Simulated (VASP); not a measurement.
A run of VASP 6.6.1:

Contents of INCAR:

```
SYSTEM = In2Au
ALGO     = Normal         ! electronic algorithm
EDIFF    = 1E-6           ! SCF threshold, eV
ENCUT    = 520            ! plane-wave cutoff, eV
GGA      = CA             ! functional
ISIF     = 2              ! what is computed and relaxed
ISMEAR   = -1             ! smearing method
LASPH    = .True.         ! aspherical terms in the spheres
LCHARG   = .False.        ! write CHGCAR
LREAL    = .False.        ! projectors in reciprocal space
LWAVE    = .False.        ! write WAVECAR
NBANDS   = 26             ! bands
NELM     = 80             ! most SCF steps
PREC     = Accurate       ! precision mode
SIGMA    = 0.05           ! smearing width, eV
```

Contents of KPOINTS:

```
k-points
0
Gamma
  10 10 10
  0 0 0
```

POSCAR

```
In2Au
1.0
    0.0000000000      3.2510000000      3.3160200000
    3.2510000000      0.0000000000      3.3160200000
    3.2510000000      3.2510000000      0.0000000000
In Au
2 1
Direct
    0.2500000000      0.2500000000      0.2500000000
    0.7500000000      0.7500000000      0.7500000000
    0.0000000000      0.0000000000      0.0000000000
```

Potentials or basis: VASP PAW LDA potentials, release 64 (In_d, Au).

The run is started by

```bash
$ cat potpaw_LDA.64/In_d/POTCAR potpaw_LDA.64/Au/POTCAR > POTCAR
$ mpirun -np 1 vasp_std > vasp.out
```

Hardware: 1 thread of AMD EPYC 9R45 96-Core Processor (Zen 5), with other jobs on the host.

Task: How long does it take, and how much memory?

Result: It took 95 s on 1 thread of AMD EPYC 9R45 96-Core Processor (Zen 5), on a shared host, peak memory 0.27 GiB. Counts: scf iterations 13, k points 102.
